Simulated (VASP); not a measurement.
# WS2 in VASP: settings compared

The runs below take WS2 through relaxation of cell and atoms, single point, with LDA, PBEsol.

Everything below comes from runs of VASP 6.6.1. Logs are shortened: lines on timing, memory, paths and dates and some standing lists are left out, and cuts for length are marked.

## Step 1: The cell of the first run

The cell holds a slab with vacuum, 3 atoms: a = 3.184 Å, b = 3.184 Å, c = 16.951 Å, α = 90.00°, β = 90.00°, γ = 120.00°.

## Step 2: Relaxation of cell and atoms, LDA

Input file INCAR:

```
PREC = Accurate
ENCUT = 600
EDIFF = 1E-6
ISMEAR = -1
SIGMA = 0.05
LREAL = F
LASPH = T
NELM = 60
ALGO = Normal
ISIF = 3
LWAVE = F
LCHARG = F
IBRION = 2
NSW = 60
EDIFFG = -0.01
```

Input file KPOINTS:

```
Automatic mesh
0
Gamma
  10 10 2
```

Input file POSCAR:

```
WS2
1.0
    3.1835163552      0.0000000000      0.0000000000
   -1.5917581776      2.7570060369      0.0000000000
    0.0000000000      0.0000000000     16.9505778900
W S
1 2
Direct
    0.0000000000      0.0000000000      0.0000000000
    0.3333333333      0.6666666667      0.0920005100
    0.3333333333      0.6666666667      0.9079994900
```

Potentials or basis: VASP PAW LDA potentials, release 64 (W_sv, S).

Command:

```bash
> cat potpaw_LDA.64/W_sv/POTCAR potpaw_LDA.64/S/POTCAR > POTCAR
> mpirun -np 1 vasp_std > vasp.out
```

OUTCAR:

```text
PREC = Accurate
   ENCUT = 600
   EDIFF = 1E-6
   ISMEAR = -1
   LREAL = F
   LASPH = T
   NELM = 60
   ISIF = 3
   IBRION = 2
   NSW = 60
   EDIFFG = -0.01

 ion  position               nearest neighbor table
   1  0.000  0.000  0.000-   2 2.41   3 2.41   2 2.41   3 2.41   2 2.41   3 2.41
   2  0.333  0.667  0.092-   1 2.41   1 2.41   1 2.41
   3  0.333  0.667  0.908-   1 2.41   1 2.41   1 2.41

  LATTYP: Found a hexagonal cell.
 ALAT       =     3.1835163552
 C/A-ratio  =     5.3244827413

  Lattice vectors:

 A1 = (   3.1835163552,   0.0000000000,   0.0000000000)
 A2 = (  -1.5917581776,   2.7570060369,   0.0000000000)
 A3 = (   0.0000000000,   0.0000000000,  16.9505778900)

Analysis of symmetry for initial positions (statically):
=====================================================================
 Subroutine PRICEL returns:
 Original cell was already a primitive cell.

 Routine SETGRP: Setting up the symmetry group for a
 hexagonal supercell.

 Subroutine GETGRP returns: Found 12 space group operations
 (whereof 12 operations were pure point group operations)
 out of a pool of 24 trial point group operations.

The static configuration has the point symmetry D_3h.

Analysis of symmetry for dynamics (positions and initial velocities):
=====================================================================
 Subroutine PRICEL returns:
 Original cell was already a primitive cell.

 Routine SETGRP: Setting up the symmetry group for a
 hexagonal supercell.

 Subroutine GETGRP returns: Found 12 space group operations
 (whereof 12 operations were pure point group operations)
 out of a pool of 24 trial point group operations.

The dynamic configuration has the point symmetry D_3h.

 Subroutine INISYM returns: Found 12 space group operations
 (whereof 12 operations are pure point group operations),
 and found     1 'primitive' translations

----------------------------------------------------------------------------------------

                                     Primitive cell

  volume of cell :     148.7748

  direct lattice vectors                    reciprocal lattice vectors
     3.183516355  0.000000000  0.000000000     0.314118066  0.181356150  0.000000000
    -1.591758178  2.757006037  0.000000000     0.000000000  0.362712300  0.000000000
     0.000000000  0.000000000 16.950577890     0.000000000  0.000000000  0.058995039

  length of vectors
     3.183516355  3.183516355 16.950577890     0.362712300  0.362712300  0.058995039

[... 93 lines left out ...]
   NELECT =      26.0000    total number of electrons
   NUPDOWN=      -1.0000    fix difference up-down
   EMIN   =  10.00;   EMAX   =-10.00  energy-range for DOS
   EFERMI =   0.00;   METHOD = LEGACY
   ISMEAR =    -1;   SIGMA  =   0.05  broadening in eV -4-tet -1-fermi 0-gaus
   EFERMI_NEDOS =   21; number of points for ismear=-14 and -15
   IALGO  =     38    algorithm
   IMIX   =      4    mixing-type and parameters
     AMIX     =   0.40;   BMIX     =  1.00
     AMIX_MAG =   1.60;   BMIX_MAG =  1.00
  volume/ion in A,a.u.               =      49.59       334.66
  Fermi-wavevector in a.u.,A,eV,Ry     =   0.915285  1.729637 11.398226  0.837746
  Thomas-Fermi vector in A             =   2.040009
   LORBIT       =      0    0 simple, 1 ext, 2 COOP (PROOUT), +10 PAW based schemes
   GGA     = CA    functional components
   LHFCALC =     F    Hartree Fock is set to
   AEXX    =    0.0000 exact exchange contribution
   IVDW    =     0    specifies the selected vdW correction
   LEPSILON=     F    determine dielectric tensor
   LRPA    =     F    only Hartree local field effects (RPA)
 conjugate gradient relaxation of ions
 non-spin polarized calculation
  energy-cutoff  :      600.00
  volume of cell :      148.77
 maximum number of plane-waves:      5005
 NGX is ok and might be reduce to    28
   NGX = 13   NGY = 13   NGZ = 67

--------------------------------------- Ionic step        1  -------------------------------------------

 number of electron      25.9999999 magnetization

 Free energy of the ion-electron system (eV)
  ---------------------------------------------------
  ext. energy  EPLUGINS =         0.00000000
  ---------------------------------------------------
  free energy    TOTEN  =       -26.11737448 eV

  energy without entropy =      -26.11737448  energy(sigma->0) =      -26.11737448

------------------------ aborting loop because EDIFF is reached ----------------------------------------

  FORCE on cell =-STRESS in cart. coord.  units (eV):
  Direction    XX          YY          ZZ          XY          YZ          ZX
  --------------------------------------------------------------------------------------
  -------------------------------------------------------------------------------------
  Total       -2.1274990     -2.1274990     -1.1296119      0.0000000      0.0000000      0.0000000
  in kB      -22.9113482    -22.9113482    -12.1649560      0.0000000      0.0000000      0.0000000
  external PRESSURE =     -19.3292175 kB  Pullay stress =       0.0000000 kB
[... 172 lines left out ...]
--------------------------------------- Ionic step        6  -------------------------------------------

 number of electron      26.0000002 magnetization

 Free energy of the ion-electron system (eV)
  ---------------------------------------------------
  ext. energy  EPLUGINS =         0.00000000
  ---------------------------------------------------
  free energy    TOTEN  =       -26.15421152 eV

  energy without entropy =      -26.15421152  energy(sigma->0) =      -26.15421152

 E-fermi :  -0.2652     XC(G=0):  -4.6656

 val. band max:       -1.4290164211   @ k =   0.0000   0.0000   0.5000
 cond. band min:       0.8466113506   @ k =   0.2000   0.1000   0.0000
 fundamental gap:      2.2756277716
 Fermi energy:        -0.2652288773

 k-point     1 :       0.0000    0.0000    0.0000
  band No.  band energies     occupation
      1     -74.7209      2.00000
      2     -39.2820      2.00000
      3     -39.0617      2.00000
      4     -39.0617      2.00000
      5     -16.1578      2.00000
      6     -14.4264      2.00000
[... 457 lines left out ...]
      4     -39.1802      2.00000
      5     -13.8390      2.00000
      6     -13.6224      2.00000
[... 9 lines left out ...]
     16       2.9159      0.00000
     17       3.3660      0.00000

 [... further k-points ...]

------------------------ aborting loop because EDIFF is reached ----------------------------------------

  FORCE on cell =-STRESS in cart. coord.  units (eV):
  Direction    XX          YY          ZZ          XY          YZ          ZX
  --------------------------------------------------------------------------------------
  -------------------------------------------------------------------------------------
  Total        0.0028097      0.0028097     -0.0015368     -0.0000000      0.0000000      0.0000000
  in kB        0.0313156      0.0313156     -0.0171286     -0.0000000      0.0000000      0.0000000
  external PRESSURE =       0.0151675 kB  Pullay stress =       0.0000000 kB
[... 18 lines left out ...]
  FREE ENERGIE OF THE ION-ELECTRON SYSTEM (eV)
  ---------------------------------------------------
  free  energy   TOTEN  =       -26.1542115183 eV

  energy  without entropy=      -26.1542115182  energy(sigma->0) =      -26.15421152

 reached required accuracy - stopping structural energy minimisation
```

OSZICAR:

```text
N       E                     dE             d eps       ncg     rms          rms(c)
DAV:   1     0.191283670618E+03    0.19128E+03   -0.13179E+04  1160   0.145E+03
DAV:   2    -0.126501305089E+02   -0.20393E+03   -0.19969E+03  1244   0.312E+02
DAV:   3    -0.272680532305E+02   -0.14618E+02   -0.14552E+02  1325   0.795E+01
DAV:   4    -0.275214799737E+02   -0.25343E+00   -0.25291E+00  1297   0.118E+01
[... 81 lines left out ...]
DAV:   6    -0.261541800461E+02   -0.61899E-05   -0.36864E-06  1140   0.133E-02    0.591E-03
DAV:   7    -0.261541914716E+02   -0.11426E-04   -0.17561E-06   878   0.636E-03    0.319E-03
DAV:   8    -0.261542003166E+02   -0.88450E-05   -0.10179E-06   911   0.464E-03    0.105E-03
DAV:   9    -0.261542110019E+02   -0.10685E-04   -0.29726E-06   938   0.494E-03    0.109E-03
DAV:  10    -0.261542115183E+02   -0.51640E-06   -0.46822E-08   669   0.116E-03
   6 F= -.26154212E+02 E0= -.26154212E+02  d E =-.572295E-02
```

Run time: 11 min. Hardware: 1 thread of AMD EPYC 7R13, shared host; peak memory 0.29 GiB.

What came out:

| Property | Result |
| --- | --- |
| Free energy | -26.1542 eV |
| Relaxed cell | a = 3.128 Å, b = 3.128 Å, c = 16.961 Å, α = 90.00°, β = 90.00°, γ = 120.00° |
| Space group after relaxing (to 0.1 Å) | P-6m2 (No. 187) |
| Energy gained by relaxing | 12.3 meV/atom |
| Ionic steps | 6 |
| Band gap on the k mesh | 2.28 eV (least direct gap 2.35 eV) |

Forces on the atoms (eV/Å):
```
W    0.000  0.000  0.000
S    0.000  0.000  0.003
S    0.000  0.000 -0.003
```

The path:
```tsv
step	energy change (eV)	largest force (eV/Å)	pressure (GPa)	volume (Å³)
1	0.0000	0.3591	-1.93	148.77
2	0.0977	1.5688	4.77	136.25
3	-0.0311	0.2193	0.00	144.49
4	-0.0311	0.2315	0.03	144.40
5	-0.0365	0.0484	0.00	143.60
6	-0.0368	0.0028	0.00	143.75
```

Final structure:
```xyz
3
Lattice="3.1284 0.0000 0.0000 -1.5642 2.7093 0.0000 0.0000 0.0000 16.9607" Properties=species:S:1:pos:R:3 pbc="T T T"
W     3.1284    0.0000    0.0000
S     0.0000    1.8062    1.5615
S     0.0000    1.8062   15.3992
```

Caveat: spin-orbit coupling is left out, which moves the levels of the heavy elements.

## Step 3: Single point, PBEsol, non-collinear spin, zero start, spin-orbit coupling

Input file INCAR:

```
  PREC = Accurate
  ENCUT = 520
  EDIFF = 1E-7
  ISMEAR = -1
  SIGMA = 0.05
  LREAL = F
  LASPH = T
  NELM = 150
  ALGO = Normal
  ISIF = 2
  LWAVE = F
  LCHARG = F
  MAGMOM = 0 0 0 0 0 0 0 0 0
  LORBIT = 11
  LSORBIT = T
  GGA_COMPAT = F
  LORBMOM = T
  LMAXMIX = 4
  GGA = PS
  NBANDS = 39
```

Input file KPOINTS:

```
Automatic mesh
0
Gamma
  7 7 2
```

POSCAR is that of step 2.

Potentials or basis: VASP PAW PBE potentials, release 64 (W_sv, S).

Command:

```bash
> cat potpaw_PBE.64/W_sv/POTCAR potpaw_PBE.64/S/POTCAR > POTCAR
> mpirun -np 1 vasp_ncl > vasp.out
```

Run time: 12 min. Hardware: 1 thread of AMD EPYC 7R13, shared host; peak memory 0.63 GiB.

Results (log left out):

| Item | Value |
| --- | --- |
| Free energy | -25.9960 eV |
| Largest force | 0.083 eV/Å |
| Net moment | 0.00 μB per cell |
| Valence electrons inside the program's atomic spheres | W 12.05; S 3.70 |

Forces on the atoms (eV/Å):
```
W    0.000  0.000  0.000
S    0.000  0.000 -0.083
S    0.000  0.000  0.083
```

Moments on the atoms (μB; x, y, z):
```
W   0.00 0.00 0.00
S   0.00 0.00 0.00
S   0.00 0.00 0.00
```

Caveat: the PAW data sets were made with another functional, which shifts forces and pressure a little.
